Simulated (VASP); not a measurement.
Wanted: the native input for a VASP 6.6.1 run.

```
Task                   : single point
Functional             : PBE
Potentials or basis    : VASP PAW PBE potentials, release 64 (Co, Pt, O)
Cutoff                 : 520 eV
k mesh                 : 12 × 12 × 2
Occupations            : gaussian, width 0.1 eV
Spin                   : no spin polarisation
Dipole correction      : no
Further INCAR settings : ALGO = Normal; EDIFF = 1e-06; NBANDS = 58
```

The structure of CoPtO2 lies in POSCAR:

```
CoPtO2
1.0
    3.0260773526      0.0000000000      0.0000000000
   -1.5130386763      2.6206598612      0.0000000000
    0.0000000000      0.0000000000     17.4020457996
Co Pt O
3 3 6
Direct
    0.6666666667      0.3333333333      0.8333333333
    0.3333333333      0.6666666667      0.1666666667
    0.0000000000      0.0000000000      0.5000000000
    0.0000000000      0.0000000000      0.0000000000
    0.6666666667      0.3333333333      0.3333333333
    0.3333333333      0.6666666667      0.6666666667
    0.0000000000      0.0000000000      0.8853181166
    0.3333333333      0.6666666667      0.7813485501
    0.6666666667      0.3333333333      0.2186514499
    0.0000000000      0.0000000000      0.1146818834
    0.3333333333      0.6666666667      0.5519847832
    0.6666666667      0.3333333333      0.4480152168
```

This cell differs from its parent crystal: biaxial strain in the a-b plane: +6.0 %, then relaxed in part.

These files were run (other wordings do the same):

INCAR

```
  ALGO = Normal
  EDIFF = 1E-6
  ENCUT = 520
  GGA = PE
  ISIF = 2
  ISMEAR = 0
  LASPH = T
  LCHARG = F
  LREAL = F
  LWAVE = F
  NBANDS = 58
  NELM = 60
  PREC = Accurate
  SIGMA = 0.1
```

KPOINTS

```
k-points
0
Gamma
  12 12 2
```

Potentials or basis: VASP PAW PBE potentials, release 64 (Co, Pt, O).

The run is started by

```bash
$ cat potpaw_PBE.64/Co/POTCAR potpaw_PBE.64/Pt/POTCAR potpaw_PBE.64/O/POTCAR > POTCAR
$ mpirun -np 1 vasp_std > vasp.out
```

Results of the run:

- Pressure: -11.9 GPa
- Largest force: 0.005 eV/Å
- Band gap on the k mesh: zero (an odd number of electrons rules out a gap without spin polarisation)

Caveat: the cell differs from its parent crystal (biaxial strain in the a-b plane: +6.0 %, then relaxed in part); the stress differs along the axes, from -18 to 0 GPa; spin-orbit coupling is left out, which moves the levels of the heavy elements; an odd number of electrons without spin polarisation forces a metal; a magnetic or distorted state may lie lower; the run has no spin polarisation; semilocal functionals often make such compounds metallic where correlation or magnetic order opens a gap, which also shifts bond lengths.

It took 3.3 min on 1 thread of Intel(R) Xeon(R) 6975P-C (Granite Rapids), on a shared host, peak memory 0.42 GiB.
